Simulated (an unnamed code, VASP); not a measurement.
## Two plane-wave programs on Ge

```xyz
6
Lattice="3.6671 0.0000 0.0000 -1.8336 3.1758 0.0000 0.0000 0.0000 9.3342" Properties=species:S:1:pos:R:3 pbc="T T T"
Ge    0.0000    0.0000    4.6671
Ge    0.0000    0.0000    0.0000
Ge    1.8336    1.0586    3.5451
Ge    0.0000    2.1172    5.7891
Ge    0.0000    2.1172    8.2122
Ge    1.8336    1.0586    1.1220
```

Alike in both runs: task relaxation of cell and atoms; functional PBE; k mesh 6 × 6 × 2; occupations gaussian, width 0.1 eV; no spin polarisation.

```csv
,VASP,unnamed code
version,VASP 6.6.1,unnamed code
potentials or method,"VASP PAW PBE potentials, release 64 (Ge_d), cutoff 600 eV","scalar-relativistic, plane waves, PAW"
valence electrons in the cell,84,84
```

```csv
,VASP,unnamed code,unnamed code less VASP
"gap on the k mesh at the Fermi level, each at its own relaxed structure (eV)",none,none,-
relaxed volume (Å³/atom),23.42,23.44,+0.026
relaxed length of the cell vector where the two differ most in proportion (Å),3.999,4.003,+0.0035
```

A gap of «none» marks a metal or a gap that the smearing closes.

Noted on VASP's run: the volume moved by over 15 %.

Run times:

- unnamed code: 42 s of wall time on 1 thread of an Arm Neoverse V1, started by `dft run input.yaml --threads 1 --pin off --max-ram 2560MiB --backend cpu --events-out ev --progress --plain --runs-dir out`.

Each run was timed once on a host shared with other jobs, which can slow it. The unnamed code's time covers its whole relaxation, of 8 steps. The unnamed code was a development build. These times show the scale of the cost.
